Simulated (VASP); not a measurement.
A run of VASP 6.6.1 is set up as follows.

INCAR

```
ALGO     = Normal         # electronic algorithm
DIPOL    = 0.5 0.5 0.500
EDIFF    = 1E-6           # SCF threshold, eV
ENCUT    = 520            # plane-wave cutoff, eV
GGA      = PE             # functional
GGA_COMPAT= False        
IDIPOL   = 3            
ISIF     = 2              # what is computed and relaxed
ISMEAR   = 0              # smearing method
IVDW     = 12             # dispersion correction
LASPH    = True           # aspherical terms in the spheres
LCHARG   = False          # write CHGCAR
LDIPOL   = True         
LREAL    = False          # projectors in reciprocal space
LWAVE    = False          # write WAVECAR
NBANDS   = 11             # bands
NELM     = 120            # most SCF steps
NELMDL   = -8           
PREC     = Accurate       # precision mode
SIGMA    = 0.02           # smearing width, eV
```

File KPOINTS:

```
k-points
0
Gamma
  12 12 1
```

POSCAR

```
BN
1.0
    2.3200000000      0.0000000000      0.0000000000
   -1.1600000000      2.0091789368      0.0000000000
    0.0000000000      0.0000000000     28.0000000000
B N
1 1
Direct
    0.3333333333      0.6666666667      0.5153035714
    0.6666666667      0.3333333333      0.4846964286
```

Potentials or basis: VASP PAW PBE potentials, release 64 (B, N).

Launch:

```bash
$ cat potpaw_PBE.64/B/POTCAR potpaw_PBE.64/N/POTCAR > POTCAR
$ mpirun -np 1 vasp_std > vasp.out
```

What does it give for the dispersion energy per atom?

-0.085 eV.

What does it give for the largest force?

7.299 eV/Å.

Predict the band gap on the k mesh.

zero (bands 4 and 5 overlap by 1.68 eV).

Forces on the atoms (eV/Å):
```
B    0.000  0.000 -7.299
N    0.000  0.000  7.299
```

Timing: the PBE+D3(BJ) single point behind this (2 atoms in its input) took 37 s (wall time) on one MPI rank of AMD EPYC 7R13 (Zen 3). The host was shared with other jobs, which can slow a run.
